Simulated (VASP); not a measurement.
# K4SiSb2 in VASP: notebook

K4SiSb2 is run at these levels: PBE; tasks: single point.

All numbers are computed with VASP 6.6.1; they aren't measurements. Logs are shortened: lines on timing, memory, paths and dates and some standing lists are left out, and cuts for length are marked.

## (1) The cell of the first run

The cell holds a disordered packing, 7 atoms: a = 5.762 Å, b = 7.242 Å, c = 6.819 Å, α = 97.10°, β = 77.37°, γ = 77.00°.

## (2) Single point, PBE

INCAR

```
SYSTEM = K4SiSb2
ALGO = Normal
EDIFF = 1E-6
ENCUT = 400
GGA = PE
GGA_COMPAT = .FALSE.
ISIF = 2
ISMEAR = 0
LASPH = .TRUE.
LCHARG = .FALSE.
LREAL = .FALSE.
LWAVE = .FALSE.
NBANDS = 34
NELM = 120
PREC = Accurate
SIGMA = 0.1
```

KPOINTS

```
k-points
0
G
  3 2 2
  0 0 0
```

POSCAR

```
K4SiSb2
1.0
    5.5954570000      0.5058460000      1.2787110000
    0.7982960000      7.1239920000      1.0277410000
    0.1998660000     -1.8268100000      6.5661970000
Si K Sb
1 4 2
Direct
    0.9955764436      0.0012295802      0.7793984494
    0.2215325493      0.5522961486      0.4967745403
    0.4424781986      0.2461638319      0.8661486394
    0.7929846622      0.5366008277      0.0996924275
    0.7690306164      0.0859231807      0.3082171180
    0.6385910373      0.7647629513      0.6975628931
    0.2426079711      0.7505576024      0.0295918167
```

Potentials or basis: VASP PAW PBE potentials, release 64 (Si, K_sv, Sb).

Started as:

```bash
$ cat potpaw_PBE.64/Si/POTCAR potpaw_PBE.64/K_sv/POTCAR potpaw_PBE.64/Sb/POTCAR > POTCAR
$ mpirun -np 1 vasp_std > vasp.out
```

OUTCAR:

```text
SYSTEM = K4SiSb2
   EDIFF = 1E-6
   ENCUT = 400
   GGA = PE
   ISIF = 2
   ISMEAR = 0
   LASPH = .TRUE.
   LREAL = .FALSE.
   NELM = 120
   PREC = Accurate

 ion  position               nearest neighbor table
   1  0.996  0.001  0.779-   7 2.98   6 3.05   3 3.17   2 3.38
   2  0.222  0.552  0.497-   6 3.27   1 3.38   6 3.55   7 3.64   4 3.75   7 3.78   3 3.79
   3  0.442  0.246  0.866-   1 3.17   6 3.38   7 3.53   4 3.68   4 3.74   5 3.76   2 3.79
   4  0.793  0.537  0.100-   7 3.28   7 3.36   6 3.54   3 3.68   5 3.74   3 3.74   2 3.75
   5  0.769  0.086  0.308-   7 3.25   4 3.74   3 3.76
   6  0.639  0.765  0.698-   7 2.87   1 3.05   2 3.27   3 3.38   4 3.54   2 3.55
   7  0.243  0.751  0.030-   6 2.87   1 2.98   5 3.25   4 3.28   4 3.36   3 3.53   2 3.64   2 3.78

  LATTYP: Found a triclinic cell.
 ALAT       =     7.9064021181
 B/A-ratio  =     1.3334440534
 C/A-ratio  =     0.7287707523
 COS(alpha) =     0.0130728183
 COS(beta)  =     0.5402014498
 COS(gamma) =     0.6405424803

  Lattice vectors:

 A1 = (   5.3955910000,   2.3326560000,  -5.2874860000)
 A2 = (   0.5984300000,   8.9508020000,  -5.5384560000)
 A3 = (   5.5954570000,   0.5058460000,   1.2787110000)

Analysis of symmetry for initial positions (statically):
=====================================================================
 Subroutine PRICEL returns:
 Original cell was already a primitive cell.

 Routine SETGRP: Setting up the symmetry group for a
 triclinic supercell.

 Subroutine GETGRP returns: Found  1 space group operations
 (whereof  1 operations were pure point group operations)
 out of a pool of  2 trial point group operations.

The static configuration has the point symmetry C_1 .

Analysis of symmetry for dynamics (positions and initial velocities):
=====================================================================
 Subroutine PRICEL returns:
 Original cell was already a primitive cell.

 Routine SETGRP: Setting up the symmetry group for a
 triclinic supercell.

 Subroutine GETGRP returns: Found  1 space group operations
 (whereof  1 operations were pure point group operations)
 out of a pool of  2 trial point group operations.

The dynamic configuration has the point symmetry C_1 .

 Subroutine INISYM returns: Found  1 space group operations
 (whereof  1 operations are pure point group operations),
 and found     1 'primitive' translations

----------------------------------------------------------------------------------------

                                     Primitive cell

  volume of cell :     266.0140

  direct lattice vectors                    reciprocal lattice vectors
     5.595457000  0.505846000  1.278711000     0.182903998 -0.018932682 -0.010834689
     0.798296000  7.123992000  1.027741000    -0.021267477  0.137155576  0.038805997
     0.199866000 -1.826810000  6.566197000    -0.032290212 -0.017780609  0.148331206

  length of vectors
     5.761954619  7.241877525  6.818513345     0.184200189  0.144117532  0.152842908

  position of ions in fractional coordinates (direct lattice)
     0.995576444  0.001229580  0.779398449
     0.221532549  0.552296149  0.496774540
     0.442478199  0.246163832  0.866148639
     0.792984662  0.536600828  0.099692428
     0.769030616  0.085923181  0.308217118
     0.638591037  0.764762951  0.697562893
     0.242607971  0.750557602  0.029591817

  ion indices of the primitive-cell ions
   primitive index   ion index
                 1           1
                 2           2
                 3           3
                 4           4
                 5           5
                 6           6
                 7           7

----------------------------------------------------------------------------------------

 KPOINTS: k-points

Automatic generation of k-mesh.
 Grid dimensions read from file:
 generate k-points for:    3    2    2

 Generating k-lattice:

  Cartesian coordinates                     Fractional coordinates (reciprocal lattice)
     0.060967999 -0.006310894 -0.003611563     0.333333333  0.000000000  0.000000000
    -0.010633739  0.068577788  0.019402999    -0.000000000  0.500000000  0.000000000
    -0.016145106 -0.008890304  0.074165603     0.000000000  0.000000000  0.500000000

  Length of vectors
     0.061400063  0.072058766  0.076421454

  Shift w.r.t. Gamma in fractional coordinates (k-lattice)
     0.000000000  0.000000000  0.000000000

 Subroutine IBZKPT returns following result:
 ===========================================

 Found      8 irreducible k-points:

 Following reciprocal coordinates:
            Coordinates               Weight
  0.000000  0.000000  0.000000      1.000000
  0.333333 -0.000000 -0.000000      2.000000
 -0.000000  0.500000  0.000000      1.000000
  0.333333  0.500000  0.000000      2.000000
  0.000000  0.000000  0.500000      1.000000
  0.333333 -0.000000  0.500000      2.000000
  0.000000  0.500000  0.500000      1.000000
  0.333333  0.500000  0.500000      2.000000
   k-points           NKPTS =      8   k-points in BZ     NKDIM =      8   number of bands    NBANDS=     34
   number of dos      NEDOS =    301   number of ions     NIONS =      7
   total plane-waves  NPLWV =  92160
   dimension x,y,z NGX =    40 NGY =   48 NGZ =   48
   dimension x,y,z NGXF=    80 NGYF=   96 NGZF=   96
   ions per type =               1   4   2
   NGX,Y,Z   is equivalent  to a cutoff of  11.54, 11.02, 11.70 a.u.
   NGXF,Y,Z  is equivalent  to a cutoff of  23.08, 22.04, 23.41 a.u.
 SYSTEM =  K4SiSb2
   PREC   = accura    normal or accurate (medium, high low for compatibility)
   ISTART =      0    job   : 0-new  1-cont  2-samecut
   ICHARG =      2    charge: 1-file 2-atom 10-const
   ISPIN  =      1    spin polarized calculation?
   LNONCOLLINEAR =      F non collinear calculations
   LSORBIT =      F    spin-orbit coupling
   LASPH  =      T    aspherical Exc in radial PAW
   ENCUT  =  400.0 eV  29.40 Ry    5.42 a.u.   9.40 11.81 11.12*2*pi/ulx,y,z
   NELM   =    120;   NELMIN=  2; NELMDL= -5     # of ELM steps
   EDIFF  = 0.1E-05   stopping-criterion for ELM
   LREAL  =      F    real-space projection
   EDIFFG = 0.1E-04   stopping-criterion for IOM
   NSW    =      0    number of steps for IOM
   IBRION =     -1    ionic relax: 0-MD 1-quasi-New 2-CG
   NFREE  =      0    steps in history (QN), initial steepest desc. (CG)
   ISIF   =      2    stress and relaxation
   ISYM   =      2    0-nonsym 1-usesym 2-fastsym
   POTIM  = 0.5000    time-step for ionic-motion
   TEBEG  =    0.0;   TEEND  =   0.0 temperature during run
   PSTRESS=    0.0 pullay stress
   NELECT =      50.0000    total number of electrons
   NUPDOWN=      -1.0000    fix difference up-down
   EMIN   =  10.00;   EMAX   =-10.00  energy-range for DOS
   EFERMI =   0.00;   METHOD = LEGACY
   ISMEAR =     0;   SIGMA  =   0.10  broadening in eV -4-tet -1-fermi 0-gaus
   EFERMI_NEDOS =   21; number of points for ismear=-14 and -15
   IALGO  =     38    algorithm
   IMIX   =      4    mixing-type and parameters
     AMIX     =   0.40;   BMIX     =  1.00
     AMIX_MAG =   1.60;   BMIX_MAG =  1.00
  volume/ion in A,a.u.               =      38.00       256.45
  Fermi-wavevector in a.u.,A,eV,Ry     =   0.937771  1.772130 11.965153  0.879414
  Thomas-Fermi vector in A             =   2.064915
   LORBIT       =      0    0 simple, 1 ext, 2 COOP (PROOUT), +10 PAW based schemes
   GGA     = PE    functional components
   LHFCALC =     F    Hartree Fock is set to
   AEXX    =    0.0000 exact exchange contribution
   IVDW    =     0    specifies the selected vdW correction
   LEPSILON=     F    determine dielectric tensor
   LRPA    =     F    only Hartree local field effects (RPA)
 non-spin polarized calculation
 Gauss-broadening in eV      SIGMA  =   0.10
  energy-cutoff  :      400.00
  volume of cell :      266.01
 maximum number of plane-waves:      4854
 NGX is ok and might be reduce to    40

 number of electron      49.9999995 magnetization

 Free energy of the ion-electron system (eV)
  ---------------------------------------------------
  ext. energy  EPLUGINS =         0.00000000
  ---------------------------------------------------
  free energy    TOTEN  =       -17.48991159 eV

  energy without entropy =      -17.47165864  energy(sigma->0) =      -17.48078511

 E-fermi :   2.5509     XC(G=0):  -7.5923

 val. band max:        2.4708434215   @ k =   0.3333   0.5000   0.5000
 cond. band min:       2.5989349325   @ k =   0.3333  -0.0000  -0.0000
 fundamental gap:      0.1280915110
 Fermi energy:         2.5508570545

 k-point     1 :       0.0000    0.0000    0.0000
  band No.  band energies     occupation
      1     -29.2444      2.00000
      2     -29.0881      2.00000
      3     -29.0661      2.00000
      4     -29.0115      2.00000
      5     -12.8919      2.00000
      6     -12.7970      2.00000
[... 26 lines left out ...]
     33       5.5242      0.00000
     34       5.7990      0.00000

 k-point     2 :       0.3333   -0.0000   -0.0000
  band No.  band energies     occupation
      1     -29.2442      2.00000
      2     -29.0823      2.00000
      3     -29.0700      2.00000
      4     -29.0132      2.00000
      5     -12.8841      2.00000
      6     -12.7999      2.00000
[... 26 lines left out ...]
     33       5.7031      0.00000
     34       6.1457      0.00000

 k-point     3 :      -0.0000    0.5000    0.0000
  band No.  band energies     occupation
      1     -29.2439      2.00000
      2     -29.0886      2.00000
      3     -29.0662      2.00000
      4     -29.0114      2.00000
      5     -12.8541      2.00000
      6     -12.8041      2.00000
[... 26 lines left out ...]
     33       5.6258      0.00000
     34       5.8872      0.00000
[... 112 lines left out ...]
 k-point     7 :       0.0000    0.5000    0.5000
  band No.  band energies     occupation
      1     -29.2436      2.00000
      2     -29.0849      2.00000
      3     -29.0702      2.00000
      4     -29.0114      2.00000
      5     -12.8626      2.00000
      6     -12.7694      2.00000
[... 26 lines left out ...]
     33       5.6143      0.00000
     34       5.8353      0.00000

 k-point     8 :       0.3333    0.5000    0.5000
  band No.  band energies     occupation
      1     -29.2436      2.00000
      2     -29.0820      2.00000
      3     -29.0707      2.00000
      4     -29.0136      2.00000
      5     -12.8724      2.00000
      6     -12.7848      2.00000
[... 26 lines left out ...]
     33       5.6316      0.00000
     34       5.9064      0.00000

------------------------ aborting loop because EDIFF is reached ----------------------------------------

  FORCE on cell =-STRESS in cart. coord.  units (eV):
  Direction    XX          YY          ZZ          XY          YZ          ZX
  --------------------------------------------------------------------------------------
  -------------------------------------------------------------------------------------
  Total        5.7830216     -0.7791308      0.9043637     -2.2036478      0.6073789     -1.7720735
  in kB       34.8305968     -4.6926319      5.4468975    -13.2723643      3.6581864    -10.6730325
  external PRESSURE =      11.8616208 kB  Pullay stress =       0.0000000 kB

 VOLUME and BASIS-vectors are now :
 -----------------------------------------------------------------------------
  energy-cutoff  :      400.00
  volume of cell :      266.01
      direct lattice vectors                 reciprocal lattice vectors
     5.595457000  0.505846000  1.278711000     0.182903998 -0.018932682 -0.010834689
     0.798296000  7.123992000  1.027741000    -0.021267477  0.137155576  0.038805997
     0.199866000 -1.826810000  6.566197000    -0.032290212 -0.017780609  0.148331206

 POSITION                                       TOTAL-FORCE (eV/Angst)
 -----------------------------------------------------------------------------------
      5.72746     -0.91145      6.39200        -0.143893     -1.259370      0.302557
      1.77976      3.13910      4.11281         0.057374      0.211645      0.139666
      2.84549      0.39521      6.50610        -0.362992     -0.092662     -0.063247
      4.88540      4.04175      2.22009        -0.033811      0.147638     -0.056037
      4.43327      0.43807      3.09549        -0.061451     -0.332278      0.251425
      4.32313      4.49688      6.18289         0.492389      0.471209     -0.104712
      1.96258      5.41563      1.27591         0.052384      0.853817     -0.469653
 -----------------------------------------------------------------------------------
    total drift:                                0.000373      0.000035     -0.000455

  FREE ENERGIE OF THE ION-ELECTRON SYSTEM (eV)
  ---------------------------------------------------
  free  energy   TOTEN  =       -17.4899115901 eV

  energy  without entropy=      -17.4716586375  energy(sigma->0) =      -17.48078511
```

Wall time 82 s (1 thread of Intel Xeon 8259CL, shared host); peak memory 0.29 GiB.

What came out:

```
Free energy            : -17.4899 eV
Pressure               : 1.2 GPa
Largest force          : 1.303 eV/Å
Band gap on the k mesh : 0.13 eV (least direct gap 0.24 eV)
```

Forces on the atoms (eV/Å):
```
Si  -0.144 -1.259  0.303
K    0.057  0.212  0.140
K   -0.363 -0.093 -0.063
K   -0.034  0.148 -0.056
K   -0.061 -0.332  0.251
Sb   0.492  0.471 -0.105
Sb   0.052  0.854 -0.470
```

Caveat: the k points lie up to 0.48 Å⁻¹ apart; spin-orbit coupling is left out, which moves the levels of the heavy elements.

## (3) Single point, PBE

INCAR

```
SYSTEM = K4SiSb2
PREC = Accurate ; ENCUT = 400
EDIFF = 1E-6 ; ISMEAR = 0
SIGMA = 0.1 ; LREAL = .FALSE.
LASPH = .TRUE. ; NELM = 120
ALGO = Normal ; ISIF = 2
LWAVE = .FALSE. ; LCHARG = .TRUE.
GGA = PE ; LELF = .TRUE.
LVHAR = .TRUE. ; NBANDS = 34
GGA_COMPAT = .FALSE.
```

KPOINTS

```
Automatic mesh
0
G
  3 2 2
  0 0 0
```

POSCAR

```
K4SiSb2
1.0
    5.5954570000      0.5058460000      1.2787110000
    0.7982960000      7.1239920000      1.0277410000
    0.1998660000     -1.8268100000      6.5661970000
Si K Sb
1 4 2
Direct
    0.9981366147     -0.0223958239      0.7911850403
    0.2109281601      0.5525181651      0.4937383496
    0.4516123216      0.2488594506      0.8701988832
    0.7957300856      0.5413348020      0.1003227920
    0.7810648587      0.0846089716      0.3077770381
    0.6374136162      0.7589855251      0.6986451449
    0.2389212688      0.7597493560      0.0254042306
```

Potentials or basis: VASP PAW PBE potentials, release 64 (Si, K_sv, Sb).

Started as:

```bash
$ cat potpaw_PBE.64/Si/POTCAR potpaw_PBE.64/K_sv/POTCAR potpaw_PBE.64/Sb/POTCAR > POTCAR
$ mpirun -np 1 vasp_std > vasp.out
```

Run time: 88 s. Hardware: 1 thread of Intel Xeon 8259CL, shared host; peak memory 0.29 GiB.

The run converged. Its results:

* Free energy: -17.6892 eV
* Pressure: 1.7 GPa
* Largest force: 0.829 eV/Å
* Band gap on the k mesh: 0.20 eV (least direct gap 0.34 eV)

Forces on the atoms (eV/Å):
```
Si  -0.345 -0.748  0.086
K    0.232  0.117  0.076
K   -0.296 -0.141 -0.149
K   -0.148  0.121 -0.053
K   -0.192 -0.233  0.460
Sb   0.558  0.496 -0.125
Sb   0.190  0.388 -0.296
```

Stress tensor (GPa, compression positive):
```
 4.12 -1.35 -1.22
-1.35  0.06  0.13
-1.22  0.13  1.01
```

Levels at points of the mesh, in eV from the valence-band top:
```tsv
k point	band 22	band 23	band 24	band 25	band 26	band 27	band 28	band 29
(0.00, 0.00, 0.00)	-2.14	-2.00	-1.29	-0.32	0.35	1.25	1.29	2.01
(0.00, 0.50, 0.00)	-2.11	-1.92	-0.99	-0.25	0.41	1.33	1.59	1.93
(0.00, 0.00, 0.50)	-2.16	-1.68	-1.34	-0.47	0.53	0.81	1.22	1.91
(0.00, 0.50, 0.50)	-2.13	-1.83	-1.31	-0.06	0.41	0.97	1.25	1.78
```

Caveat: the k points lie up to 0.48 Å⁻¹ apart; spin-orbit coupling is left out, which moves the levels of the heavy elements.

[end of part 1 of 2]
